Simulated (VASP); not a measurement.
**Ge: single point with r2SCAN**

The system is Ge.

```xyz
2
Lattice="0.0000 2.8287 2.8287 2.8287 0.0000 2.8287 2.8287 2.8287 0.0000" Properties=species:S:1:pos:R:3 pbc="T T T"
Ge    0.0000    0.0000    0.0000
Ge    1.4144    1.4144    1.4144
```

```
Program                : VASP 6.6.1
Task                   : single point
Functional             : r2SCAN
Potentials or basis    : VASP PAW PBE potentials, release 64 (Ge_d)
Cutoff                 : 550 eV
k mesh                 : 9 × 9 × 9
Occupations            : gaussian, width 0.03 eV
Spin                   : non-collinear spin, zero start, spin-orbit coupling
Starting moments       : [[0.0, 0.0, 0.0], [0.0, 0.0, 0.0]] μB
Dipole correction      : no
Further INCAR settings : ALGO = Normal; EDIFF = 1e-06; NBANDS = 40
```

The pressure is 0.8 GPa and the net moment is 0.00 μB per cell. The valence electrons inside the program's atomic spheres are Ge 12.42.

Moments on the atoms (μB; x, y, z):
```
Ge  0.00 0.00 0.00
Ge  0.00 0.00 0.00
```

Wall time 22 min on 1 thread of Oxide Virtual Turin-like Processor, on a shared host, peak memory 0.38 GiB.

Caveat: the PAW data sets were made with another functional, which shifts forces and pressure a little.
